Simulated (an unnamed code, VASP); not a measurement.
MnO2 in VASP and in the unnamed code

```
Mn O
1.0
     4.39830    0.00000    0.00000
     0.00000    4.39830    0.00000
     0.00000    0.00000    2.87300
Mn O
2 4
Direct
  0.00000 0.00000 0.00000
  0.50000 0.50000 0.50000
  0.30515 0.30515 0.00000
  0.19485 0.80515 0.50000
  0.69485 0.69485 0.00000
  0.80515 0.19485 0.50000
```

Alike in both runs: task single point; functional PBE; k mesh 4 × 4 × 6; occupations gaussian, width 0.1 eV; collinear spin; Hubbard terms Mn d U = 5.9 eV.

|  | VASP | unnamed code |
| --- | --- | --- |
| version | VASP 6.6.1 | unnamed code |
| potentials or method | VASP PAW PBE potentials, release 64 (Mn_pv, O) | scalar-relativistic, plane waves, PAW |
| plane-wave cutoff (eV) | 600 | 420 |
| valence electrons in the cell | 50 | 54 |

|  | VASP | unnamed code | unnamed code less VASP |
| --- | --- | --- | --- |
| gap on the k mesh at the Fermi level (eV) | 0.26 | 0.21 | -0.049 |
| least direct gap on the mesh (eV) | 0.26 | 0.21 | -0.049 |
| pressure (GPa) | 13.5 | 12.6 | -0.96 |
| traceless stress, the component that is largest in VASP (GPa) | 4.44 | 4.99 | +0.542 |
| rms of the force components (eV/Å) | 0.065 | 0.051 | -0.0138 |
| net moment per atom (μB) | 0.00 | 0.00 | 0.000 |
| size of the moment on the site where the two differ most (μB) | 3.11 | 2.72 | -0.389 |

Site moments also hang on the region over which each program counts them. The programs project onto different local orbitals, so the same U acts differently, and such runs can settle in different states. Atom by atom the forces differ by 0.014 eV/Å (rms over components). VASP's potentials hold 50 valence electrons a cell and the unnamed code's 54, so a difference there can come from the potentials and not from the codes.

Time and hardware:

- unnamed code: 5.5 s of wall time on 2 threads of an Intel Xeon Platinum 8259CL (Skylake/Cascade Lake), started by `dft run input.yaml --threads 2 --pin off --max-ram 5120MiB --backend cpu --events-out ev --progress --plain --runs-dir out`.

Each time is that of a single run on a host shared with other jobs, which can slow it. A time includes anything else that the run computed. The unnamed code was a development build.
